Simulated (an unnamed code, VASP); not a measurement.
**One calculation of Ag, two programs**

```
Ag
1.0
    -2.86706    0.00000    0.00000
     0.00000    0.00000   -4.69071
     0.00000   -4.96590    0.00000
Ag
4
Direct
  0.51233 0.75000 0.17379
  0.01233 0.75000 0.67379
  0.98767 0.25000 0.32621
  0.48767 0.25000 0.82621
```

Change from the starting cell: mode 4 (70.8 1/cm) frozen in, largest displacement -0.050 Å.

Alike in both runs: task single point; functional PBEsol; k mesh 20 × 14 × 12; occupations gaussian, width 0.15 eV; no spin polarisation.

|  | VASP | unnamed code |
| --- | --- | --- |
| version | VASP 6.6.1 | unnamed code |
| potentials or method | VASP PAW PBE potentials, release 64 (Ag) | scalar-relativistic, plane waves, PAW |
| plane-wave cutoff (eV) | 500 | 420 |
| valence electrons in the cell | 44 | 76 |

```csv
,VASP,unnamed code,unnamed code less VASP
gap on the k mesh at the Fermi level (eV),none,none,-
pressure (GPa),-0.1,0.0,+0.18
"traceless stress, the component that is largest in VASP (GPa)",-0.81,-0.82,-0.011
rms of the force components (eV/Å),0.065,0.065,+0.0004
```

VASP's potentials were made for PBE, not for PBEsol. Atom by atom the forces differ by 0.000 eV/Å (rms over components). A gap of «none» marks a metal or a gap that the smearing closes. VASP's potentials hold 44 valence electrons a cell and the unnamed code's 76, so a difference there can come from the potentials and not from the codes.

How long it took:

|  | VASP | unnamed code |
| --- | --- | --- |
| wall time | not given | 80 s |
| run on | 1 core | 2 threads |
| processor | virtual AMD Turin | Arm Neoverse V1 |
| launch command | `mpirun -np 1 vasp_std > vasp.out` | `dft run input.yaml --threads 2 --pin off --max-ram 5120MiB --backend cpu --events-out ev --progress --plain --runs-dir out` |

Each time is that of a single run on a shared host, so it is rough. A run may also have computed things that aren't shown. The unnamed code was a development build.
